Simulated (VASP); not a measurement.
# Hf2Cl5 (C2/m) in VASP: notebook

Hf2Cl5 is run at these levels: PBE; tasks: single point.

Program: VASP 6.6.1. These are calculated values, not measurements. Logs are shortened: lines on timing, memory, paths and dates and some standing lists are left out, and cuts for length are marked.

**1. The cell of the first run**

The structure is monoclinic, space group C2/m (No. 12). Conventional cell: a = 7.431 Å, b = 13.723 Å, c = 4.349 Å, α = 90.00°, β = 106.99°, γ = 90.00°. Within 3.4 Å of Hf (site symmetry m) lie 7 Cl at 2.56 to 2.66 Å and 2 Hf at 2.95 Å. Cl (site symmetry 2/m) has 2 Hf at 2.56 Å within 3.4 Å. Within 3.4 Å of Cl (site symmetry 1) lie 3 Hf at 2.60 to 2.66 Å and 3 Cl at 3.07 to 3.11 Å.

**2. Single point, PBE**

INCAR reads:

```
SYSTEM = Hf2Cl5
PREC = Accurate
ENCUT = 520
EDIFF = 1E-7
ISMEAR = 0
SIGMA = 0.1
LREAL = .False.
LASPH = .True.
NELM = 100
ALGO = Fast
ISIF = 2
LWAVE = .False.
LCHARG = .False.
GGA = PE
NBANDS = 36
```

KPOINTS reads:

```
Automatic mesh
0
Gamma
  6 6 8
  0 0 0
```

POSCAR reads:

```
Hf2Cl5
1.0
    3.7152430243     -6.8616109393     -0.0081112774
    3.7152430243      6.8616109393     -0.0081112774
   -1.2620185336      0.0000000000      4.1616886834
Hf Cl
2 5
Direct
    0.3600448091      0.3600448091      0.1800685455
    0.6399551909      0.6399551909      0.8199314545
    0.0000000000      0.0000000000      0.0000000000
    0.5442643134      0.7679227671      0.3279249694
    0.2320772329      0.4557356866      0.6720750306
    0.4557356866      0.2320772329      0.6720750306
    0.7679227671      0.5442643134      0.3279249694
```

Potentials or basis: VASP PAW PBE potentials, release 64 (Hf_pv, Cl).

Launch:

```sh
$ cat potpaw_PBE.64/Hf_pv/POTCAR potpaw_PBE.64/Cl/POTCAR > POTCAR
$ mpirun -np 1 vasp_std > vasp.out
```

OUTCAR:

```text
SYSTEM = Hf2Cl5
   PREC = Accurate
   ENCUT = 520
   EDIFF = 1E-7
   ISMEAR = 0
   LREAL = .False.
   LASPH = .True.
   NELM = 100
   ISIF = 2
   GGA = PE

 ion  position               nearest neighbor table
   1  0.360  0.360  0.180-   3 2.56   4 2.60   7 2.60   5 2.66   6 2.66   6 2.66   5 2.66   2 2.95
                             2 2.95
   2  0.640  0.640  0.820-   3 2.56   5 2.60   6 2.60   7 2.66   4 2.66   4 2.66   7 2.66   1 2.95
                             1 2.95
   3  0.000  0.000  0.000-   1 2.56   2 2.56
   4  0.544  0.768  0.328-   1 2.60   2 2.66   2 2.66
   5  0.232  0.456  0.672-   2 2.60   1 2.66   1 2.66
   6  0.456  0.232  0.672-   2 2.60   1 2.66   1 2.66
   7  0.768  0.544  0.328-   1 2.60   2 2.66   2 2.66

  LATTYP: Found a base centered monoclinic cell.
 ALAT       =     7.4305037575
 B/A-ratio  =     1.8468763797
 C/A-ratio  =     0.5852675093
 COS(beta)  =    -0.2922856887

  Lattice vectors:

 A1 = (   3.7152430243,  -6.8616109393,  -0.0081112774)
 A2 = (   3.7152430243,   6.8616109393,  -0.0081112774)
 A3 = (  -1.2620185336,   0.0000000000,   4.1616886834)

Analysis of symmetry for initial positions (statically):
=====================================================================
 Subroutine PRICEL returns:
 Original cell was already a primitive cell.

 Routine SETGRP: Setting up the symmetry group for a
 base centered monoclinic supercell.

 Subroutine GETGRP returns: Found  4 space group operations
 (whereof  4 operations were pure point group operations)
 out of a pool of  4 trial point group operations.

The static configuration has the point symmetry C_2h.

Analysis of symmetry for dynamics (positions and initial velocities):
=====================================================================
 Subroutine PRICEL returns:
 Original cell was already a primitive cell.

 Routine SETGRP: Setting up the symmetry group for a
 base centered monoclinic supercell.

 Subroutine GETGRP returns: Found  4 space group operations
 (whereof  4 operations were pure point group operations)
 out of a pool of  4 trial point group operations.

The dynamic configuration has the point symmetry C_2h.

 Subroutine INISYM returns: Found  4 space group operations
 (whereof  4 operations are pure point group operations),
 and found     1 'primitive' translations

----------------------------------------------------------------------------------------

                                     Primitive cell

  volume of cell :     212.0437

  direct lattice vectors                    reciprocal lattice vectors
     3.715243024 -6.861610939 -0.008111277     0.134669858 -0.072869185  0.040838196
     3.715243024  6.861610939 -0.008111277     0.134669858  0.072869185  0.040838196
    -1.262018534  0.000000000  4.161688683     0.000524953  0.000000000  0.240446265

  length of vectors
     7.802871344  7.802871344  4.348832427     0.158472859  0.158472859  0.240446838

  position of ions in fractional coordinates (direct lattice)
     0.360044809  0.360044809  0.180068545
     0.639955191  0.639955191  0.819931455
     0.000000000  0.000000000  0.000000000
     0.544264313  0.767922767  0.327924969
     0.232077233  0.455735687  0.672075031
     0.455735687  0.232077233  0.672075031
     0.767922767  0.544264313  0.327924969

  ion indices of the primitive-cell ions
   primitive index   ion index
                 1           1
                 2           2
                 3           3
                 4           4
                 5           5
                 6           6
                 7           7

----------------------------------------------------------------------------------------

 KPOINTS: Automatic mesh

Automatic generation of k-mesh.
 Grid dimensions read from file:
 generate k-points for:    6    6    8

 Generating k-lattice:

  Cartesian coordinates                     Fractional coordinates (reciprocal lattice)
     0.022444976 -0.012144864  0.006806366     0.166666667  0.000000000 -0.000000000
     0.022444976  0.012144864  0.006806366     0.000000000  0.166666667 -0.000000000
     0.000065619  0.000000000  0.030055783    -0.000000000 -0.000000000  0.125000000

  Length of vectors
     0.026412143  0.026412143  0.030055855

  Shift w.r.t. Gamma in fractional coordinates (k-lattice)
     0.000000000  0.000000000  0.000000000

 Subroutine IBZKPT returns following result:
 ===========================================

 Found     89 irreducible k-points:

 Following reciprocal coordinates:
            Coordinates               Weight
  0.000000  0.000000  0.000000      1.000000
  0.166667  0.000000 -0.000000      4.000000
  0.333333  0.000000  0.000000      4.000000
  0.500000  0.000000  0.000000      2.000000
  0.166667  0.166667 -0.000000      2.000000
  0.333333  0.166667  0.000000      4.000000
[... 16 lines left out ...]
 -0.333333  0.166667  0.125000      4.000000
 -0.166667  0.166667  0.125000      4.000000
 [... further k-points ...]
   k-points           NKPTS =     89   k-points in BZ     NKDIM =     89   number of bands    NBANDS=     36
   number of dos      NEDOS =    301   number of ions     NIONS =      7
   total plane-waves  NPLWV = 115200
   dimension x,y,z NGX =    60 NGY =   60 NGZ =   32
   dimension x,y,z NGXF=   120 NGYF=  120 NGZF=   64
   ions per type =               2   5
   NGX,Y,Z   is equivalent  to a cutoff of  12.78, 12.78, 12.23 a.u.
   NGXF,Y,Z  is equivalent  to a cutoff of  25.57, 25.57, 24.47 a.u.
 SYSTEM =  Hf2Cl5
   PREC   = accura    normal or accurate (medium, high low for compatibility)
   ISTART =      0    job   : 0-new  1-cont  2-samecut
   ICHARG =      2    charge: 1-file 2-atom 10-const
   ISPIN  =      1    spin polarized calculation?
   LNONCOLLINEAR =      F non collinear calculations
   LSORBIT =      F    spin-orbit coupling
   LASPH  =      T    aspherical Exc in radial PAW
   ENCUT  =  520.0 eV  38.22 Ry    6.18 a.u.  14.51 14.51  8.09*2*pi/ulx,y,z
   NELM   =    100;   NELMIN=  2; NELMDL= -5     # of ELM steps
   EDIFF  = 0.1E-06   stopping-criterion for ELM
   LREAL  =      F    real-space projection
   EDIFFG = 0.1E-05   stopping-criterion for IOM
   NSW    =      0    number of steps for IOM
   IBRION =     -1    ionic relax: 0-MD 1-quasi-New 2-CG
   NFREE  =      0    steps in history (QN), initial steepest desc. (CG)
   ISIF   =      2    stress and relaxation
   ISYM   =      2    0-nonsym 1-usesym 2-fastsym
   POTIM  = 0.5000    time-step for ionic-motion
   TEBEG  =    0.0;   TEEND  =   0.0 temperature during run
   PSTRESS=    0.0 pullay stress
   NELECT =      55.0000    total number of electrons
   NUPDOWN=      -1.0000    fix difference up-down
   EMIN   =  10.00;   EMAX   =-10.00  energy-range for DOS
   EFERMI =   0.00;   METHOD = LEGACY
   ISMEAR =     0;   SIGMA  =   0.10  broadening in eV -4-tet -1-fermi 0-gaus
   EFERMI_NEDOS =   21; number of points for ismear=-14 and -15
   IALGO  =     68    algorithm
   IMIX   =      4    mixing-type and parameters
     AMIX     =   0.40;   BMIX     =  1.00
     AMIX_MAG =   1.60;   BMIX_MAG =  1.00
  volume/ion in A,a.u.               =      30.29       204.42
  Fermi-wavevector in a.u.,A,eV,Ry     =   1.044048  1.972965 14.830855  1.090037
  Thomas-Fermi vector in A             =   2.178784
   LORBIT       =      0    0 simple, 1 ext, 2 COOP (PROOUT), +10 PAW based schemes
   GGA     = PE    functional components
   LHFCALC =     F    Hartree Fock is set to
   AEXX    =    0.0000 exact exchange contribution
   IVDW    =     0    specifies the selected vdW correction
   LEPSILON=     F    determine dielectric tensor
   LRPA    =     F    only Hartree local field effects (RPA)
 non-spin polarized calculation
 RMM-DIIS sequential band-by-band and
 Gauss-broadening in eV      SIGMA  =   0.10
  energy-cutoff  :      520.00
  volume of cell :      212.04
 maximum number of plane-waves:      5730
 NGX is ok and might be reduce to    60

 number of electron      55.0000000 magnetization

 Free energy of the ion-electron system (eV)
  ---------------------------------------------------
  ext. energy  EPLUGINS =         0.00000000
  ---------------------------------------------------
  free energy    TOTEN  =       -39.00114196 eV

  energy without entropy =      -38.98648208  energy(sigma->0) =      -38.99381202

 E-fermi :   2.8399     XC(G=0):  -7.6699

 val. band max:        2.8363421205   @ k =  -0.1667  -0.1667   0.2500
 cond. band min:       2.8432367472   @ k =   0.3333   0.1667   0.2500
 fundamental gap:      0.0068946267
 Fermi energy:         2.8398671090

 k-point     1 :       0.0000    0.0000    0.0000
  band No.  band energies     occupation
      1     -29.5225      2.00000
      2     -29.4092      2.00000
      3     -29.3982      2.00000
      4     -29.2590      2.00000
      5     -29.0830      2.00000
      6     -28.8503      2.00000
[... 28 lines left out ...]
     35       6.3806      0.00000
     36       6.5875      0.00000

 k-point     2 :       0.1667    0.0000   -0.0000
  band No.  band energies     occupation
      1     -29.5225      2.00000
      2     -29.4078      2.00000
      3     -29.3982      2.00000
      4     -29.2590      2.00000
      5     -29.0845      2.00000
      6     -28.8502      2.00000
[... 28 lines left out ...]
     35       6.2771      0.00000
     36       6.4195      0.00000

 k-point     3 :       0.3333    0.0000    0.0000
  band No.  band energies     occupation
      1     -29.5224      2.00000
      2     -29.4050      2.00000
      3     -29.3982      2.00000
      4     -29.2591      2.00000
      5     -29.0876      2.00000
      6     -28.8502      2.00000
[... 28 lines left out ...]
     35       5.7620      0.00000
     36       6.5000      0.00000
[... 742 lines left out ...]
 k-point    23 :      -0.3333    0.1667    0.1250
  band No.  band energies     occupation
      1     -29.5169      2.00000
      2     -29.4123      2.00000
      3     -29.4020      2.00000
      4     -29.2928      2.00000
      5     -29.0503      2.00000
      6     -28.8543      2.00000
[... 28 lines left out ...]
     35       5.9941      0.00000
     36       6.0931      0.00000

 k-point    24 :      -0.1667    0.1667    0.1250
  band No.  band energies     occupation
      1     -29.5169      2.00000
      2     -29.4127      2.00000
      3     -29.4020      2.00000
      4     -29.2927      2.00000
      5     -29.0500      2.00000
      6     -28.8543      2.00000
[... 28 lines left out ...]
     35       6.1058      0.00000
     36       6.2981      0.00000

 [... further k-points ...]
[... 5 lines left out ...]
  --------------------------------------------------------------------------------------
  -------------------------------------------------------------------------------------
  Total       -0.6709957     -0.4808010     -0.7124357      0.0000000      0.0000000      0.0152351
  in kB       -5.0699656     -3.6328765     -5.3830821      0.0000000      0.0000000      0.1151147
  external PRESSURE =      -4.6953081 kB  Pullay stress =       0.0000000 kB

 VOLUME and BASIS-vectors are now :
 -----------------------------------------------------------------------------
  energy-cutoff  :      520.00
  volume of cell :      212.04
      direct lattice vectors                 reciprocal lattice vectors
     3.715243024 -6.861610939 -0.008111277     0.134669858 -0.072869185  0.040838196
     3.715243024  6.861610939 -0.008111277     0.134669858  0.072869185  0.040838196
    -1.262018534  0.000000000  4.161688683     0.000524953  0.000000000  0.240446265

 POSITION                                       TOTAL-FORCE (eV/Angst)
 -----------------------------------------------------------------------------------
      2.44806      0.00000      0.74355         0.071519     -0.000000      0.021919
      3.72041      0.00000      3.40192        -0.071519     -0.000000     -0.021919
      0.00000      0.00000      0.00000        -0.000000     -0.000000     -0.000000
      4.46125      1.53466      1.35408        -0.036765     -0.067225     -0.011065
      1.70722      1.53466      2.79139         0.036765     -0.067225      0.011065
      1.70722     -1.53466      2.79139         0.036765      0.067225      0.011065
      4.46125     -1.53466      1.35408        -0.036765      0.067225     -0.011065
 -----------------------------------------------------------------------------------
    total drift:                                0.000000     -0.000000      0.000000

  FREE ENERGIE OF THE ION-ELECTRON SYSTEM (eV)
  ---------------------------------------------------
  free  energy   TOTEN  =       -39.0011419559 eV

  energy  without entropy=      -38.9864820841  energy(sigma->0) =      -38.99381202
```

Wall time 16 min (1 thread of Oxide Virtual Turin-like, shared host); peak memory 0.65 GiB.

Results:

* Free energy: -39.0011 eV
* Pressure: -0.5 GPa
* Largest force: 0.077 eV/Å
* Band gap on the k mesh: zero (an odd number of electrons rules out a gap without spin polarisation)

Forces in eV/Å, atoms in the order of the input:
```
Hf   0.072  0.000  0.022
Hf  -0.072  0.000 -0.022
Cl   0.000  0.000  0.000
Cl  -0.037 -0.067 -0.011
Cl   0.037 -0.067  0.011
Cl   0.037  0.067  0.011
Cl  -0.037  0.067 -0.011
```

Levels at points of the mesh, in eV from the Fermi level:
```csv
k point,band 23,band 24,band 25,band 26,band 27,band 28,band 29,band 30,band 31,band 32
"(0.00, 0.00, 0.00)",-4.63,-4.50,-4.21,-4.14,-1.42,0.11,0.43,1.42,1.45,2.04
"(0.50, 0.00, 0.00)",-4.83,-4.79,-4.64,-3.90,-0.82,0.19,0.32,1.43,2.16,2.30
"(0.50, 0.50, 0.00)",-4.64,-4.56,-4.21,-4.08,-1.42,0.08,0.41,1.56,2.09,2.18
"(0.00, 0.00, 0.50)",-4.80,-4.55,-4.25,-4.19,-0.82,-0.52,1.32,1.84,2.01,2.15
"(0.50, 0.00, 0.50)",-4.74,-4.55,-4.25,-4.20,-0.82,-0.55,1.32,1.90,2.07,2.15
"(0.50, 0.50, 0.50)",-4.68,-4.55,-4.26,-4.20,-0.82,-0.59,1.32,1.95,2.14,2.15
```

Caveat: spin-orbit coupling is left out, which moves the levels of the heavy elements; an odd number of electrons without spin polarisation forces a metal; a magnetic or distorted state may lie lower.

**3. Single point, PBE**

This run uses another cell than the first one, of 30.07 Å³/atom.

INCAR reads:

```
SYSTEM = Hf2Cl5
PREC     = Accurate       ! precision mode
ENCUT    = 520            ! plane-wave cutoff, eV
EDIFF    = 1E-6           ! SCF threshold, eV
ISMEAR   = 0              ! smearing method
SIGMA    = 0.1            ! smearing width, eV
LREAL    = .False.        ! projectors in reciprocal space
LASPH    = .True.         ! aspherical terms in the spheres
NELM     = 60             ! most SCF steps
ALGO     = Fast           ! electronic algorithm
ISIF     = 2              ! what is computed and relaxed
LWAVE    = .False.        ! write WAVECAR
LCHARG   = .True.         ! write CHGCAR
GGA      = PE             ! functional
LELF     = .True.         ! ELF
LVHAR    = .True.       
NBANDS   = 36             ! bands
```

KPOINTS reads:

```
regular mesh
0
Gamma
  6 6 8
  0 0 0
```

POSCAR reads:

```
Hf2Cl5
1.0
    3.7150668835     -6.8119008960     -0.0077953012
    3.7150668835      6.8119008960     -0.0077953012
   -1.2616046175      0.0000000000      4.1617517060
Hf Cl
2 5
Direct
    0.3600459310      0.3600459310      0.1801196121
    0.6399540690      0.6399540690      0.8198803879
    0.0000000000      0.0000000000      0.0000000000
    0.5434651735      0.7687297668      0.3278706224
    0.2312702332      0.4565348265      0.6721293776
    0.4565348265      0.2312702332      0.6721293776
    0.7687297668      0.5434651735      0.3278706224
```

Potentials or basis: VASP PAW PBE potentials, release 64 (Hf_pv, Cl).

Launch:

```sh
$ cat potpaw_PBE.64/Hf_pv/POTCAR potpaw_PBE.64/Cl/POTCAR > POTCAR
$ mpirun -np 1 vasp_std > vasp.out
```

Wall time 13 min (1 thread of Oxide Virtual Turin-like, shared host); peak memory 0.66 GiB.

Results (log left out):

```yaml
Free_energy: -39.0012 eV
Pressure: -0.5 GPa
Largest_force: 0.078 eV/Å
Band_gap_on_the_k_mesh: zero (an odd number of electrons rules out a gap without spin polarisation)
```

Forces in eV/Å, atoms in the order of the input:
```
Hf   0.072  0.000  0.020
Hf  -0.072  0.000 -0.020
Cl   0.000  0.000  0.000
Cl  -0.037 -0.067 -0.011
Cl   0.037 -0.067  0.011
Cl   0.037  0.067  0.011
Cl  -0.037  0.067 -0.011
```

Stress tensor (GPa, compression positive):
```
-0.51  0.00  0.01
 0.00 -0.35  0.00
 0.01  0.00 -0.53
```

Levels at points of the mesh, in eV from the Fermi level:
```
           k point  band 23  band 24  band 25  band 26  band 27  band 28  band 29  band 30  band 31  band 32
(0.00, 0.00, 0.00)    -4.63    -4.50    -4.21    -4.14    -1.42     0.11     0.43     1.42     1.45     2.04
(0.50, 0.00, 0.00)    -4.82    -4.79    -4.64    -3.90    -0.82     0.19     0.32     1.43     2.16     2.30
(0.50, 0.50, 0.00)    -4.64    -4.57    -4.21    -4.08    -1.42     0.08     0.41     1.56     2.09     2.19
(0.00, 0.00, 0.50)    -4.81    -4.55    -4.25    -4.19    -0.82    -0.51     1.32     1.84     2.01     2.15
(0.50, 0.00, 0.50)    -4.74    -4.55    -4.26    -4.20    -0.82    -0.55     1.32     1.90     2.07     2.16
(0.50, 0.50, 0.50)    -4.68    -4.55    -4.26    -4.20    -0.82    -0.60     1.32     1.95     2.14     2.15
```

Caveat: spin-orbit coupling is left out, which moves the levels of the heavy elements; an odd number of electrons without spin polarisation forces a metal; a magnetic or distorted state may lie lower.
